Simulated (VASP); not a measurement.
Runs of VASP 6.6.1 on NiO. The structure is that of space group P4_2/mmc (No. 131), or close to it. The cells are those of the table. 

```tsv
task	cell	cutoff (eV)	gap on the mesh (eV)	pressure (GPa)
single point	a = 2.867, b = 2.867, c = 5.029 Å, 4 atoms	520	none	-4.5
single point	a = 2.711, b = 2.711, c = 4.969 Å, 4 atoms	520	none	21.2
relaxation of shape and atoms at fixed volume	relaxed from a = 2.939, b = 2.939, c = 5.111 Å, 4 atoms	600	none	-13.6
single point	a = 2.792, b = 2.792, c = 4.992 Å, 4 atoms	520	none	6.4
single point	a = 2.667, b = 2.667, c = 4.963 Å, 4 atoms	520	none	(a)
```

Alike in all rows: level PBE; potentials or basis VASP PAW PBE potentials, release 64 (Ni, O); no spin polarisation; k mesh 16 × 16 × 10; smearing gaussian 0.1 eV.

Fill in the values left out.

(a) 30.5.

Caveats: the run has no spin polarisation; semilocal functionals often make such compounds metallic where correlation or magnetic order opens a gap, which also shifts bond lengths.

A gap of «none» marks levels without a gap at the run's occupations.

Wall time of the runs with 4 atoms in the input: PBE single point (4 runs), 76 to 93 s each on one MPI rank of Intel Xeon 6975P-C (Granite Rapids); PBE cell relaxation, 11 min on one MPI rank of AMD EPYC 7R13. The times give a sense of scale, and aren't a controlled comparison. The hosts were shared with other jobs.
